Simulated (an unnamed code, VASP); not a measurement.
# HgTe: VASP beside the unnamed code

```xyz
6
Lattice="4.4375 0.0000 0.0000 -2.2188 3.8430 0.0000 0.0000 0.0000 10.0643" Properties=species:S:1:pos:R:3 pbc="T T T"
Hg    0.7952    1.3774    0.0000
Hg   -1.4235    2.4656    6.7096
Hg    2.8471    0.0000    3.3548
Te    1.0006    1.7331    5.0322
Te   -1.2181    2.1099    1.6774
Te    2.4363    0.0000    8.3869
```

Alike in both runs: functional LDA; k mesh 12 × 12 × 4; occupations gaussian, width 0.02 eV; no spin polarisation.

The unnamed code relaxed the structure, and its values are those at the end. VASP's run is a single point on that final structure, the one shown.

|  | VASP | unnamed code |
| --- | --- | --- |
| version | VASP 6.6.1 | unnamed code |
| potentials or method | VASP PAW LDA potentials, release 64 (Hg, Te), cutoff 520 eV | scalar-relativistic, plane waves, PAW |
| valence electrons in the cell | 54 | 108 |

The unnamed code gave:

| Item | Value |
| --- | --- |
| gap on the k mesh at the Fermi level (eV) | 0.35 |
| least direct gap on the mesh (eV) | 0.59 |
| pressure (GPa) | 0.0 |
| rms of the force components (eV/Å) | 0.000 |

Question: What did VASP give for the same quantities?

Answer: gap on the k mesh at the Fermi level (eV): 0.34; least direct gap on the mesh (eV): 0.59; pressure (GPa): 0.4; rms of the force components (eV/Å): 0.023.

LDA's correlation is that of Perdew and Zunger in VASP and of Perdew and Wang (1992) in the unnamed code. VASP's potentials hold 54 valence electrons a cell and the unnamed code's 108, so a difference there can come from the potentials and not from the codes.

Spin-orbit coupling is off throughout.

Run times:

- unnamed code: 34 s of wall time on 4 threads of a virtual AMD Turin (Zen 5), started by `dft run input.yaml --threads 4 --pin off --max-ram 12288MiB --backend cpu --events-out ev --progress --plain --runs-dir out`.

Each run was timed once on a host shared with other jobs, which can slow it. The unnamed code's time covers its whole relaxation, of 2 steps. The unnamed code was a development build.
